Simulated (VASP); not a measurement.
# ScBiO3 (R3c) in VASP: single point with LDA

Aim: the single point of ScBiO3 with LDA.

Program: VASP 6.6.1. These are calculated values, not measurements. Logs are shortened: lines on timing, memory, paths and dates and some standing lists are left out, and cuts for length are marked.

### 1 The cell of the first run

Symmetry: R3c, No. 161, trigonal system. The conventional cell has a = 5.713 Å, b = 5.713 Å, c = 14.307 Å, α = 90.00°, β = 90.00°, γ = 120.00°. Within 2.7 Å of Sc (site symmetry 3) lie 6 O at 2.08 to 2.11 Å. Within 3.2 Å of Bi (site symmetry 3) lie 9 O at 2.38 to 3.11 Å. Within 2.8 Å of O (site symmetry 1) lie 2 Sc at 2.08 to 2.11 Å and 2 Bi at 2.38 to 2.77 Å.

### 2 Single point, LDA (atoms displaced along a vibrational mode)

INCAR

```
SYSTEM = ScBiO3
PREC = Accurate
ENCUT = 600
EDIFF = 1E-6
ISMEAR = 0
SIGMA = 0.01
LREAL = .FALSE.
LASPH = .TRUE.
NELM = 120
ALGO = Normal
ISIF = 2
LWAVE = .FALSE.
LCHARG = .FALSE.
GGA = CA
NBANDS = 55
GGA_COMPAT = .FALSE.
```

KPOINTS

```
regular mesh
0
G
  6 6 6
  0 0 0
```

POSCAR

```
ScBiO3
1.0
    2.8565426403      1.6492256623      4.7689214561
   -2.8565426403      1.6492256623      4.7689214561
    0.0000000000     -3.2984513246      4.7689214561
Sc Bi O
2 2 6
Direct
    0.2169870311      0.2169870311      0.2169870311
    0.7169870311      0.7169870311      0.7169870311
   -0.0250199750     -0.0250199750     -0.0250199750
    0.4749800250      0.4749800250      0.4749800250
    0.4561016337      0.8810584603      0.0492978499
    0.3810584603      0.9561016337      0.5492978499
    0.9561016337      0.5492978499      0.3810584603
    0.8810584603      0.0492978499      0.4561016337
    0.0492978499      0.4561016337      0.8810584603
    0.5492978499      0.3810584603      0.9561016337
```

Potentials or basis: VASP PAW LDA potentials, release 64 (Sc_sv, Bi_d, O).

Run with:

```console
$ cat potpaw_LDA.64/Sc_sv/POTCAR potpaw_LDA.64/Bi_d/POTCAR potpaw_LDA.64/O/POTCAR > POTCAR
$ mpirun -np 1 vasp_std > vasp.out
```

OUTCAR:

```text
SYSTEM = ScBiO3
   PREC = Accurate
   ENCUT = 600
   EDIFF = 1E-6
   ISMEAR = 0
   LREAL = .FALSE.
   LASPH = .TRUE.
   NELM = 120
   ISIF = 2
   GGA = CA

 ion  position               nearest neighbor table
   1  0.217  0.217  0.217-  10 2.08   6 2.08   7 2.08   8 2.11   9 2.11   5 2.11   3 3.46   4 3.47
                             4 3.47   4 3.47   3 3.55   3 3.55   3 3.55
   2  0.717  0.717  0.717-   8 2.08   5 2.08   9 2.08  10 2.11   7 2.11   6 2.11   4 3.46   3 3.47
                             3 3.47   3 3.47   4 3.55   4 3.55   4 3.55
   3  0.975  0.975  0.975-   7 2.38   6 2.38  10 2.38   8 2.77   9 2.77   5 2.77   1 3.46   2 3.47
                             2 3.47   2 3.47   1 3.55   1 3.55   1 3.55
   4  0.475  0.475  0.475-   9 2.38   5 2.38   8 2.38  10 2.77   7 2.77   6 2.77   2 3.46   1 3.47
                             1 3.47   1 3.47   2 3.55   2 3.55   2 3.55
   5  0.456  0.881  0.049-   2 2.08   1 2.11   4 2.38   3 2.77
   6  0.381  0.956  0.549-   1 2.08   2 2.11   3 2.38   4 2.77
   7  0.956  0.549  0.381-   1 2.08   2 2.11   3 2.38   4 2.77
   8  0.881  0.049  0.456-   2 2.08   1 2.11   4 2.38   3 2.77
   9  0.049  0.456  0.881-   2 2.08   1 2.11   4 2.38   3 2.77
  10  0.549  0.381  0.956-   1 2.08   2 2.11   3 2.38   4 2.77

  LATTYP: Found a trigonal (rhomboedric) cell.
 ALAT       =     5.7984819561
 COS(alpha) =     0.5146189709

  Lattice vectors:

 A1 = (   2.8565426403,   1.6492256623,   4.7689214561)
 A2 = (  -2.8565426403,   1.6492256623,   4.7689214561)
 A3 = (   0.0000000000,  -3.2984513246,   4.7689214561)

Analysis of symmetry for initial positions (statically):
=====================================================================
 Subroutine PRICEL returns:
 Original cell was already a primitive cell.

 Routine SETGRP: Setting up the symmetry group for a
 trigonal (rhombohedral) supercell.

 Subroutine GETGRP returns: Found  6 space group operations
 (whereof  3 operations were pure point group operations)
 out of a pool of 12 trial point group operations.

The static configuration has the point symmetry C_3 .
 The point group associated with its full space group is C_3v.

Analysis of symmetry for dynamics (positions and initial velocities):
=====================================================================
 Subroutine PRICEL returns:
 Original cell was already a primitive cell.

 Routine SETGRP: Setting up the symmetry group for a
 trigonal (rhombohedral) supercell.

 Subroutine GETGRP returns: Found  6 space group operations
 (whereof  3 operations were pure point group operations)
 out of a pool of 12 trial point group operations.

The dynamic configuration has the point symmetry C_3 .
 The point group associated with its full space group is C_3v.

 Subroutine INISYM returns: Found  6 space group operations
 (whereof  3 operations are pure point group operations),
 and found     1 'primitive' translations

----------------------------------------------------------------------------------------

                                     Primitive cell

  volume of cell :     134.8007

  direct lattice vectors                    reciprocal lattice vectors
     2.856542640  1.649225662  4.768921456     0.175036771  0.101057527  0.069897006
    -2.856542640  1.649225662  4.768921456    -0.175036771  0.101057527  0.069897006
     0.000000000 -3.298451325  4.768921456     0.000000000 -0.202115054  0.069897006

  length of vectors
     5.798481956  5.798481956  5.798481956     0.213859969  0.213859969  0.213859969

  position of ions in fractional coordinates (direct lattice)
     0.216987031  0.216987031  0.216987031
     0.716987031  0.716987031  0.716987031
     0.974980025  0.974980025  0.974980025
     0.474980025  0.474980025  0.474980025
     0.456101634  0.881058460  0.049297850
     0.381058460  0.956101634  0.549297850
     0.956101634  0.549297850  0.381058460
     0.881058460  0.049297850  0.456101634
     0.049297850  0.456101634  0.881058460
     0.549297850  0.381058460  0.956101634

  ion indices of the primitive-cell ions
   primitive index   ion index
                 1           1
                 2           2
                 3           3
                 4           4
                 5           5
                 6           6
                 7           7
                 8           8
                 9           9
                10          10

----------------------------------------------------------------------------------------

 KPOINTS: regular mesh

Automatic generation of k-mesh.
 Grid dimensions read from file:
 generate k-points for:    6    6    6

 Generating k-lattice:

  Cartesian coordinates                     Fractional coordinates (reciprocal lattice)
     0.029172795  0.016842921  0.011649501     0.166666667  0.000000000  0.000000000
    -0.029172795  0.016842921  0.011649501     0.000000000  0.166666667  0.000000000
     0.000000000 -0.033685842  0.011649501     0.000000000  0.000000000  0.166666667

  Length of vectors
     0.035643328  0.035643328  0.035643328

  Shift w.r.t. Gamma in fractional coordinates (k-lattice)
     0.000000000  0.000000000  0.000000000

 Subroutine IBZKPT returns following result:
 ===========================================

 Found     32 irreducible k-points:

 Following reciprocal coordinates:
            Coordinates               Weight
  0.000000  0.000000  0.000000      1.000000
  0.166667 -0.000000  0.000000      6.000000
  0.333333 -0.000000  0.000000      6.000000
  0.500000 -0.000000  0.000000      3.000000
  0.166667  0.166667  0.000000      6.000000
  0.333333  0.166667  0.000000     12.000000
[... 16 lines left out ...]
  0.500000  0.500000  0.166667      6.000000
 -0.333333  0.500000  0.166667     12.000000
 [... further k-points ...]
   k-points           NKPTS =     32   k-points in BZ     NKDIM =     32   number of bands    NBANDS=     55
   number of dos      NEDOS =    301   number of ions     NIONS =     10
   total plane-waves  NPLWV = 110592
   dimension x,y,z NGX =    48 NGY =   48 NGZ =   48
   dimension x,y,z NGXF=    96 NGYF=   96 NGZF=   96
   ions per type =               2   2   6
   NGX,Y,Z   is equivalent  to a cutoff of  13.76, 13.76, 13.76 a.u.
   NGXF,Y,Z  is equivalent  to a cutoff of  27.52, 27.52, 27.52 a.u.
 SYSTEM =  ScBiO3
   PREC   = accura    normal or accurate (medium, high low for compatibility)
   ISTART =      0    job   : 0-new  1-cont  2-samecut
   ICHARG =      2    charge: 1-file 2-atom 10-const
   ISPIN  =      1    spin polarized calculation?
   LNONCOLLINEAR =      F non collinear calculations
   LSORBIT =      F    spin-orbit coupling
   LASPH  =      T    aspherical Exc in radial PAW
   ENCUT  =  600.0 eV  44.10 Ry    6.64 a.u.  11.58 11.58 11.58*2*pi/ulx,y,z
   NELM   =    120;   NELMIN=  2; NELMDL= -5     # of ELM steps
   EDIFF  = 0.1E-05   stopping-criterion for ELM
   LREAL  =      F    real-space projection
   EDIFFG = 0.1E-04   stopping-criterion for IOM
   NSW    =      0    number of steps for IOM
   IBRION =     -1    ionic relax: 0-MD 1-quasi-New 2-CG
   NFREE  =      0    steps in history (QN), initial steepest desc. (CG)
   ISIF   =      2    stress and relaxation
   ISYM   =      2    0-nonsym 1-usesym 2-fastsym
   POTIM  = 0.5000    time-step for ionic-motion
   TEBEG  =    0.0;   TEEND  =   0.0 temperature during run
   PSTRESS=    0.0 pullay stress
   NELECT =      88.0000    total number of electrons
   NUPDOWN=      -1.0000    fix difference up-down
   EMIN   =  10.00;   EMAX   =-10.00  energy-range for DOS
   EFERMI =   0.00;   METHOD = LEGACY
   ISMEAR =     0;   SIGMA  =   0.01  broadening in eV -4-tet -1-fermi 0-gaus
   EFERMI_NEDOS =   21; number of points for ismear=-14 and -15
   IALGO  =     38    algorithm
   IMIX   =      4    mixing-type and parameters
     AMIX     =   0.40;   BMIX     =  1.00
     AMIX_MAG =   1.60;   BMIX_MAG =  1.00
  volume/ion in A,a.u.               =      13.48        90.97
  Fermi-wavevector in a.u.,A,eV,Ry     =   1.420163  2.683720 27.441102  2.016864
  Thomas-Fermi vector in A             =   2.541108
   LORBIT       =      0    0 simple, 1 ext, 2 COOP (PROOUT), +10 PAW based schemes
   GGA     = CA    functional components
   LHFCALC =     F    Hartree Fock is set to
   AEXX    =    0.0000 exact exchange contribution
   IVDW    =     0    specifies the selected vdW correction
   LEPSILON=     F    determine dielectric tensor
   LRPA    =     F    only Hartree local field effects (RPA)
 non-spin polarized calculation
 Gauss-broadening in eV      SIGMA  =   0.01
  energy-cutoff  :      600.00
  volume of cell :      134.80
 maximum number of plane-waves:      4543
 NGX is ok and might be reduce to    48
   NGX = 23   NGY = 23   NGZ = 23

 number of electron      88.0000002 magnetization

 Free energy of the ion-electron system (eV)
  ---------------------------------------------------
  ext. energy  EPLUGINS =         0.00000000
  ---------------------------------------------------
  free energy    TOTEN  =       -80.36127500 eV

  energy without entropy =      -80.36127500  energy(sigma->0) =      -80.36127500

 E-fermi :   4.7500     XC(G=0): -11.5851

 val. band max:        4.6410385485   @ k =   0.5000   0.5000   0.1667
 cond. band min:       6.7596082816   @ k =   0.5000   0.5000   0.5000
 fundamental gap:      2.1185697332
 Fermi energy:         4.7499631234

 k-point     1 :       0.0000    0.0000    0.0000
  band No.  band energies     occupation
      1     -41.7427      2.00000
      2     -41.7343      2.00000
      3     -20.9523      2.00000
      4     -20.9523      2.00000
      5     -20.9473      2.00000
      6     -20.8106      2.00000
[... 47 lines left out ...]
     54      10.6441      0.00000
[... 1333 lines left out ...]
     54      10.4435      0.00000
     55      10.6448      0.00000

 [... further k-points ...]

------------------------ aborting loop because EDIFF is reached ----------------------------------------

  FORCE on cell =-STRESS in cart. coord.  units (eV):
  Direction    XX          YY          ZZ          XY          YZ          ZX
  --------------------------------------------------------------------------------------
  -------------------------------------------------------------------------------------
  Total       -7.1506825     -7.1506825     -9.5740542      0.0000000     -0.0000000      0.0000000
  in kB      -84.9896152    -84.9896152   -113.7926597      0.0000000     -0.0000000      0.0000000
  external PRESSURE =     -94.5906300 kB  Pullay stress =       0.0000000 kB

 VOLUME and BASIS-vectors are now :
 -----------------------------------------------------------------------------
  energy-cutoff  :      600.00
  volume of cell :      134.80
      direct lattice vectors                 reciprocal lattice vectors
     2.856542640  1.649225662  4.768921456     0.175036771  0.101057527  0.069897006
    -2.856542640  1.649225662  4.768921456    -0.175036771  0.101057527  0.069897006
     0.000000000 -3.298451325  4.768921456     0.000000000 -0.202115054  0.069897006

 POSITION                                       TOTAL-FORCE (eV/Angst)
 -----------------------------------------------------------------------------------
      0.00000      0.00000      3.10438        -0.000000      0.000000     -0.061806
      0.00000      0.00000     10.25776        -0.000000      0.000000     -0.061806
      0.00000      0.00000     13.94881        -0.000000      0.000000      0.663765
      0.00000      0.00000      6.79543        -0.000000      0.000000      0.663765
     -1.21391      2.04267      6.61191         0.161260     -0.556200     -0.200653
     -1.64264      0.39345      8.99637        -0.161260     -0.556200     -0.200653
      1.16205      1.22584      8.99637        -0.401053      0.417755     -0.200653
      2.37596      0.02994      6.61191        -0.562314      0.138445     -0.200653
     -1.16205     -2.07261      6.61191         0.401053      0.417755     -0.200653
      0.48058     -1.61929      8.99637         0.562314      0.138445     -0.200653
 -----------------------------------------------------------------------------------
    total drift:                                0.000000      0.000000     -0.000099

  FREE ENERGIE OF THE ION-ELECTRON SYSTEM (eV)
  ---------------------------------------------------
  free  energy   TOTEN  =       -80.3612749969 eV

  energy  without entropy=      -80.3612749969  energy(sigma->0) =      -80.36127500
```

It took 11 min on 1 thread of Intel Xeon 8259CL, shared host; peak memory 0.41 GiB.

What came out:

| Property | Result |
| --- | --- |
| Free energy | -80.3613 eV |
| Pressure | -9.5 GPa |
| Largest force | 0.664 eV/Å |
| Band gap on the k mesh | 2.12 eV (least direct gap 2.20 eV) |

Forces on the atoms (eV/Å):
```
Sc   0.000  0.000 -0.062
Sc   0.000  0.000 -0.062
Bi   0.000  0.000  0.664
Bi   0.000  0.000  0.664
O    0.161 -0.556 -0.201
O   -0.161 -0.556 -0.201
O   -0.401  0.418 -0.201
O   -0.562  0.138 -0.201
O    0.401  0.418 -0.201
O    0.562  0.138 -0.201
```

Stress tensor (GPa, compression positive):
```
 -8.50   0.00   0.00
  0.00  -8.50   0.00
  0.00   0.00 -11.38
```

Caveat: the cell differs from its parent crystal (atoms displaced along a vibrational mode); the cell stands under tension; spin-orbit coupling is left out, which moves the levels of the heavy elements.
